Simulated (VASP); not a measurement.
Write the native input for VASP 6.6.1 that does the following.

```
Task                   : single point
Functional             : PBE
Potentials or basis    : VASP PAW PBE potentials, release 64 (Mg_sv, O)
Cutoff                 : 750 eV
k mesh                 : 6 × 6 × 6
Occupations            : gaussian, width 0.1 eV
Spin                   : no spin polarisation
Dipole correction      : no
Mended                 : yes
Further INCAR settings : ALGO = Normal; EDIFF = 1e-06; NBANDS = 31
```

The structure of MgO2 lies in POSCAR:

```
MgO2
1.0
   -2.2358364300      2.2358364300      2.5899110000
    2.2358364300     -2.2358364300      2.5899110000
    2.2358364300      2.2358364300     -2.5899110000
Mg O
2 4
Direct
    0.2500000000      0.2500000000      0.0000000000
    0.7500000000      0.7500000000      0.0000000000
    0.1151000000      0.6151000000      0.7302000000
    0.6151000000      0.8849000000      0.5000000000
    0.8849000000      0.3849000000      0.2698000000
    0.3849000000      0.1151000000      0.5000000000
```

These files were run (other wordings do the same):

INCAR

```
ALGO = Normal ; EDIFF = 1E-6
ENCUT = 750 ; GGA = PE
GGA_COMPAT = F ; ISIF = 2
ISMEAR = 0 ; LASPH = T
LCHARG = T ; LELF = T
LREAL = F ; LVHAR = T
LWAVE = F ; NBANDS = 31
NELM = 120 ; PREC = Accurate
SIGMA = 0.1
```

KPOINTS

```
k-points
0
Gamma
  6 6 6
```

Potentials or basis: VASP PAW PBE potentials, release 64 (Mg_sv, O).

The run is started by

```bash
$ cat potpaw_PBE.64/Mg_sv/POTCAR potpaw_PBE.64/O/POTCAR > POTCAR
$ mpirun -np 1 vasp_std > vasp.out
```

It gave:

- Pressure: 5.3 GPa
- Largest force: 1.093 eV/Å
- Band gap on the k mesh: 3.26 eV (least direct gap 4.04 eV)

Caveat: the cell stands under pressure; forces of over 1 eV/Å act on the atoms, so gaps and moduli don't describe the material at rest.

Run time: 41 s on 1 thread of Intel(R) Xeon(R) 6975P-C (Granite Rapids) (shared host), peak memory 0.25 GiB.
